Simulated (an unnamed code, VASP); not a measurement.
## La2AgS4: VASP beside the unnamed code

File INCAR:

```
  PREC = Accurate
  ENCUT = 600
  EDIFF = 1E-6
  ISMEAR = 0
  SIGMA = 0.1
  LREAL = F
  LASPH = T
  NELM = 100
  ALGO = Normal
  ISIF = 3
  LWAVE = F
  LCHARG = F
  GGA = PE
  IBRION = 2
  NSW = 90
  EDIFFG = -0.04
```

File KPOINTS:

```
Automatic mesh
0
Gamma
  4 4 4
```

File POSCAR:

```
La2AgS4
1.0
    0.0000000000      4.6717573200      4.6717573200
    4.6717573200      0.0000000000      4.6717573200
    4.6717573200      4.6717573200      0.0000000000
La Ag S
2 1 4
Direct
    0.0000000000      0.0000000000      0.0000000000
    0.2500000000      0.2500000000      0.2500000000
    0.5000000000      0.5000000000      0.5000000000
    0.8237745200      0.8237745200      0.8237745200
    0.8237745200      0.8237745200      0.5286764400
    0.8237745200      0.5286764400      0.8237745200
    0.5286764400      0.8237745200      0.8237745200
```

Input for the unnamed code:

```yaml
crystal:
  lattice:
    - [0.0, 4.67175732, 4.67175732]
    - [4.67175732, 0.0, 4.67175732]
    - [4.67175732, 4.67175732, 0.0]
  atoms:
    - { symbol: La, position: [0.0, 0.0, 0.0] }
    - { symbol: La, position: [0.25, 0.25, 0.25] }
    - { symbol: Ag, position: [0.5, 0.5, 0.5] }
    - { symbol: S, position: [0.82377452, 0.82377452, 0.82377452] }
    - { symbol: S, position: [0.82377452, 0.82377452, 0.52867644] }
    - { symbol: S, position: [0.82377452, 0.52867644, 0.82377452] }
    - { symbol: S, position: [0.52867644, 0.82377452, 0.82377452] }
basis:
  ecutwfc: 420
kpoints:
  mp_grid: { grid: [4, 4, 4] }
hamiltonian:
  xc: pbe
scf:
  occupations: { method: gaussian, width: 0.1 }
  lower_state_search: "off"
output:
  forces: true
  stress: true
  eigenvalues: true
relax:
  adjacent_minimum: "off"
  f_tol: 0.04
  max_steps: 70
  cell: { stress_tol: 0.4 }
```

Alike in both runs: task relaxation of cell and atoms; functional PBE; k mesh 4 × 4 × 4; occupations gaussian, width 0.1 eV; no spin polarisation.

```csv
,VASP,unnamed code
version,VASP 6.6.1,unnamed code
potentials or method,"VASP PAW PBE potentials, release 64 (La, Ag, S)","scalar-relativistic, plane waves, PAW"
plane-wave cutoff (eV),600,420
valence electrons in the cell,57,65
```

|  | VASP | unnamed code | unnamed code less VASP |
| --- | --- | --- | --- |
| gap on the k mesh at the Fermi level, each at its own relaxed structure (eV) | none | none | - |
| relaxed volume (Å³/atom) | 31.87 | 32.08 | +0.213 |
| relaxed length of the cell vector where the two differ most in proportion (Å) | 6.808 | 6.823 | +0.0152 |

A gap of «none» marks a metal or a gap that the smearing closes. VASP's potentials hold 57 valence electrons a cell and the unnamed code's 65, so a difference there can come from the potentials and not from the codes.

Spin-orbit coupling is off throughout.

Run times:

|  | VASP | unnamed code |
| --- | --- | --- |
| wall time | not given | 96 s |
| run on | 1 core | 1 thread |
| processor | virtual AMD Turin | Arm Neoverse N1 |
| launch command | `mpirun -np 1 vasp_std > vasp.out` | `dft run input.yaml --threads 1 --pin off --max-ram 2560MiB --backend cpu --events-out ev --progress --plain --runs-dir out` |

Each time is that of a single run on a shared host, so it is rough. The unnamed code's time covers its whole relaxation, of 7 steps. The unnamed code was a development build.
